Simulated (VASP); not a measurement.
Set up this calculation in VASP 6.6.1, as the native input.

| Property | Result |
| --- | --- |
| Task | relaxation of cell and atoms |
| Functional | PBE |
| Potentials or basis | VASP PAW PBE potentials, release 64 (Zr_sv, Hf_pv, S) |
| Cutoff | 600 eV |
| k mesh | 6 × 6 × 1 |
| Occupations | gaussian, width 0.1 eV |
| Spin | no spin polarisation |
| Dipole correction | no |
| Further INCAR settings | ALGO = Normal; EDIFF = 1e-06; IBRION = 2; EDIFFG = -0.04; NSW = 90; ISIF = 3 |

The structure of HfZr3S8 lies in POSCAR:

```
HfZr3S8
1.0
    3.5760147800      0.0000000000      0.0000000000
   -1.7880073900      3.0969196400      0.0000000000
    0.0000000000      0.0000000000     23.4090947500
Zr Hf S
3 1 8
Direct
    0.0000000000      0.0000000000      0.0000000000
    0.0000000000      0.0000000000      0.2500000000
    0.0000000000      0.0000000000      0.7500000000
    0.0000000000      0.0000000000      0.5000000000
    0.6666666700      0.3333333300      0.1905225100
    0.6666666700      0.3333333300      0.4405225100
    0.6666666700      0.3333333300      0.6905225100
    0.6666666700      0.3333333300      0.9405225100
    0.3333333300      0.6666666700      0.0594774900
    0.3333333300      0.6666666700      0.3094774900
    0.3333333300      0.6666666700      0.5594774900
    0.3333333300      0.6666666700      0.8094774900
```

The input as run:

INCAR

```
SYSTEM = HfZr3S8
PREC = Accurate
ENCUT = 600
EDIFF = 1E-6
ISMEAR = 0
SIGMA = 0.1
LREAL = .False.
LASPH = .True.
NELM = 100
ALGO = Normal
ISIF = 3
LWAVE = .False.
LCHARG = .False.
GGA = PE
IBRION = 2
NSW = 90
EDIFFG = -0.04
```

KPOINTS

```
Automatic mesh
0
Gamma
  6 6 1
  0 0 0
```

Potentials or basis: VASP PAW PBE potentials, release 64 (Zr_sv, Hf_pv, S).

Run with:

```bash
$ cat potpaw_PBE.64/Zr_sv/POTCAR potpaw_PBE.64/Hf_pv/POTCAR potpaw_PBE.64/S/POTCAR > POTCAR
$ mpirun -np 1 vasp_std > vasp.out
```

Results of the run:

```json
{"Relaxed volume": "25.88 Å³/atom", "Relaxed cell": "a = 3.677 Å, b = 3.677 Å, c = 26.518 Å, α = 90.00°, β = 90.00°, γ = 120.00°", "Space group after relaxing (to 0.1 Å)": "P-3m1 (No. 164)", "Energy gained by relaxing": "68.5 meV/atom", "Ionic steps": "21", "Pressure after relaxing": "0.0 GPa", "Largest force after relaxing": "0.026 eV/Å", "Band gap on the k mesh": "1.11 eV (least direct gap 1.68 eV)"}
```

Caveat: the volume moved by over 15 % at a fixed basis, so the end points are rough; spin-orbit coupling is left out, which moves the levels of the heavy elements; this functional lacks dispersion, which binds layers or chains, so the pressure and a relaxed spacing across them are unreliable.

Wall time 41 min on 1 thread of Intel(R) Xeon(R) Platinum 8124M CPU @ 3.00GHz (Skylake/Cascade Lake), with other jobs on the host, peak memory 0.52 GiB.
